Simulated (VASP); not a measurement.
# Pb: electric field gradients with PBEsol

The system is Pb.

```xyz
2
Lattice="3.4800 -0.0348 -0.0348 -1.7701 3.0312 -0.0127 -0.0559 -0.0559 5.5900" Properties=species:S:1:pos:R:3 pbc="T T T"
Pb   -0.0341    1.9952    1.3774
Pb    1.6880    0.9453    4.1651
```

This cell differs from its parent crystal: equal xy, yz and zx shear strains of -2 %.

| Quantity | Value |
| --- | --- |
| Program | VASP 6.6.1 |
| Task | electric field gradients |
| Functional | PBEsol |
| Potentials or basis | VASP PAW PBE potentials, release 64 (Pb_d) |
| Cutoff | 520 eV |
| k mesh | 12 × 12 × 7 |
| Occupations | fermi-dirac, width 0.05 eV |
| Spin | no spin polarisation |
| Dipole correction | no |
| Further INCAR settings | ALGO = Normal; EDIFF = 1e-08; NBANDS = 21 |

```json
{"Pressure": "0.9 GPa", "Largest force": "0.009 eV/Å", "Band gap on the k mesh": "zero (bands 14 and 15 overlap by 7.55 eV)", "Largest electric field gradient by atom": "Pb -29.1 V/Å²"}
```

Forces on the atoms (eV/Å):
```
Pb   0.009 -0.002  0.002
Pb  -0.009  0.002 -0.002
```

Stress tensor (GPa, compression positive):
```
0.72 0.21 0.26
0.21 0.78 0.27
0.26 0.27 1.18
```

Levels at points of the mesh, in eV from the Fermi level:
```tsv
k point	band 12	band 13	band 14	band 15	band 16	band 17
(0.00, 0.00, 0.00)	-7.99	-4.32	5.45	5.72	7.33	7.61
(0.50, 0.00, 0.00)	-7.10	-2.87	-1.43	-0.38	1.77	1.84
(0.00, 0.50, 0.00)	-7.16	-2.90	-1.44	-0.50	1.79	1.98
(0.50, 0.50, 0.00)	-7.21	-2.92	-1.43	-0.62	1.74	2.20
```

Electric field gradients, principal values (V/Å²):
```csv
atom,least,middle,greatest (by size)
1 Pb,13.111,15.983,-29.094
2 Pb,13.111,15.983,-29.094
```

It took 13 min on 1 thread of Intel Xeon 8481C (shared host), peak memory 0.56 GiB.

Caveat: the cell differs from its parent crystal (equal xy, yz and zx shear strains of -2 %); without QUAD_EFG the Cq values of the log hold for a quadrupole moment of 1 mb, not for the nuclei; the PAW data sets were made with another functional, which shifts forces and pressure a little; spin-orbit coupling is left out, which moves the levels of the heavy elements.
